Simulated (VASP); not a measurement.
LuGe, 2 atoms in the cell. The structure is cubic, space group Fm-3m (No. 225). The conventional cell has a = 5.729 Å, b = 5.729 Å, c = 5.729 Å, α = 90.00°, β = 90.00°, γ = 90.00°. Within 3.8 Å of Lu (site symmetry m-3m) lie 6 Ge at 2.86 Å. Within 3.8 Å of Ge (site symmetry m-3m) lie 6 Lu at 2.86 Å. 

| Quantity | Value |
| --- | --- |
| Program | VASP 6.6.1 |
| Task | relaxation of cell and atoms |
| Functional | PBE |
| Potentials or basis | VASP PAW PBE potentials, release 64 (Lu, Ge_d) |
| Cutoff | 600 eV |
| k mesh | 10 × 10 × 10 |
| Occupations | fermi-dirac, width 0.1 eV |
| Spin | no spin polarisation |
| Dipole correction | no |
| Further INCAR settings | ALGO = Normal; EDIFF = 1e-07; IBRION = 2; EDIFFG = -0.03; NSW = 60; ISIF = 3 |

Potentials or basis: VASP PAW PBE potentials, release 64 (Lu, Ge_d).

Command:

```bash
$ cat potpaw_PBE.64/Lu/POTCAR potpaw_PBE.64/Ge_d/POTCAR > POTCAR
$ mpirun -np 1 vasp_std > vasp.out
```

Hardware: 1 thread of Intel Xeon 8481C, on a shared host.

Task: Estimate the wall time of this run.

Result: Wall time 2.2 min on 1 thread of Intel Xeon 8481C, on a shared host, peak memory 0.24 GiB. Counts: scf iterations 35, k points 47, ion steps 3.
